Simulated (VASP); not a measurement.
Runs of VASP 6.6.1 on BAs. The structure is that of space group F-43m (No. 216), or close to it. The cells are those of the table. 

```csv
task,cell,k mesh,smearing,gap on the mesh (eV),pressure (GPa)
single point,"a = 3.444 Å, angles 60.0°, 2 atoms",10 × 10 × 10,gaussian 0.02 eV,1.17,-10.0
single point,"a = 3.346 Å, angles 60.0°, 2 atoms",10 × 10 × 10,gaussian 0.02 eV,1.10,(b)
relaxation of cell and atoms,"relaxed from a = 3.346 Å, angles 60.0°, 2 atoms",12 × 12 × 12,gaussian 0.01 eV,1.11,0.0
single point,"a = 3.412 Å, angles 60.0°, 2 atoms",10 × 10 × 10,gaussian 0.02 eV,1.15,(a)
single point,"a = 3.346 Å, angles 60.0°, 2 atoms",12 × 12 × 12,gaussian 0.01 eV,1.10,1.0
```

Alike in all rows: level LDA; potentials or basis VASP PAW LDA potentials, release 64 (B, As); no spin polarisation; cutoff (eV) 500.

Task: Fill in the values left out.

Result: (a) -6.9; (b) 0.9.

Caveats: the cell stands under tension (at least some runs).

A k mesh can miss the band edges, and the runs leave out spin-orbit coupling on As.

Wall time of the runs with 2 atoms in the input: LDA cell relaxation, 6.5 s; LDA single point (4 runs), 6.1 to 13 s each. They ran on one MPI rank of Intel Xeon 8481C. Launch command: `mpirun -np 1 vasp_std > vasp.out`. This isn't a like-for-like benchmark. The hosts were shared with other jobs.
